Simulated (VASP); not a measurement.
Wanted: the native input for a VASP 6.6.1 run.

```
Task                   : single point
Functional             : LDA
Potentials or basis    : VASP PAW LDA potentials, release 64 (Ti_sv, C)
Cutoff                 : 600 eV
k mesh                 : 13 × 13 × 13
Occupations            : fermi-dirac, width 0.1 eV
Spin                   : no spin polarisation
Dipole correction      : no
Further INCAR settings : ALGO = Normal; EDIFF = 1e-06; NBANDS = 15
```

The structure of TiC lies in POSCAR:

```
TiC
1.0
    0.0000000000      2.1304663472      2.1304663472
    2.1304663472      0.0000000000      2.1304663472
    2.1304663472      2.1304663472      0.0000000000
Ti C
1 1
Direct
    0.0000000000      0.0000000000      0.0000000000
    0.5000000000      0.5000000000      0.5000000000
```

The input as run:

INCAR

```
PREC = Accurate
ENCUT = 600
EDIFF = 1E-6
ISMEAR = -1
SIGMA = 0.1
LREAL = F
LASPH = T
NELM = 120
ALGO = Normal
ISIF = 2
LWAVE = F
LCHARG = T
GGA = CA
LELF = T
LVHAR = T
NBANDS = 15
GGA_COMPAT = F
```

KPOINTS

```
Automatic mesh
0
Gamma
  13 13 13
```

Potentials or basis: VASP PAW LDA potentials, release 64 (Ti_sv, C).

Launch:

```console
$ cat potpaw_LDA.64/Ti_sv/POTCAR potpaw_LDA.64/C/POTCAR > POTCAR
$ mpirun -np 1 vasp_std > vasp.out
```

Results of the run:

```
Pressure               : 0.6 GPa
Band gap on the k mesh : zero (bands 8 and 9 overlap by 1.05 eV)
```

It took 15 s on 1 thread of Intel Xeon 8481C, on a shared host, peak memory 0.15 GiB.
